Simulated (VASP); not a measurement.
Cr, 2 atoms in the cell. The structure is cubic, space group Im-3m (No. 229). Conventional cell: a = 2.884 Å, b = 2.884 Å, c = 2.884 Å, α = 90.00°, β = 90.00°, γ = 90.00°. Within 3.3 Å of Cr (site symmetry m-3m) lie 14 Cr at 2.50 to 2.88 Å. 

* Program: VASP 6.6.1
* Task: relaxation of volume and atoms at fixed shape
* Functional: LDA
* Potentials or basis: VASP PAW LDA potentials, release 64 (Cr_pv)
* Cutoff: 600 eV
* k mesh: 18 × 18 × 18
* Occupations: methfessel-paxton, width 0.1 eV
* Spin: collinear spin, antiferromagnetic start
* Starting moments: [1.0, -1.0] μB
* Dipole correction: no
* Further INCAR settings: ALGO = Normal; EDIFF = 1e-06; IBRION = 2; EDIFFG = -0.01; NSW = 80; ISIF = 8

Potentials or basis: VASP PAW LDA potentials, release 64 (Cr_pv).

Launch:

```bash
$ cat potpaw_LDA.64/Cr_pv/POTCAR > POTCAR
$ mpirun -np 1 vasp_std > vasp.out
```

Hardware: 1 thread of Oxide Virtual Turin-like Processor, with other jobs on the host.

Problem. How long does it take, and how much memory?

Solution. Wall time 16 min on 1 thread of Oxide Virtual Turin-like Processor, with other jobs on the host, peak memory 0.23 GiB. Counts: scf iterations 72, k points 220, ion steps 7.
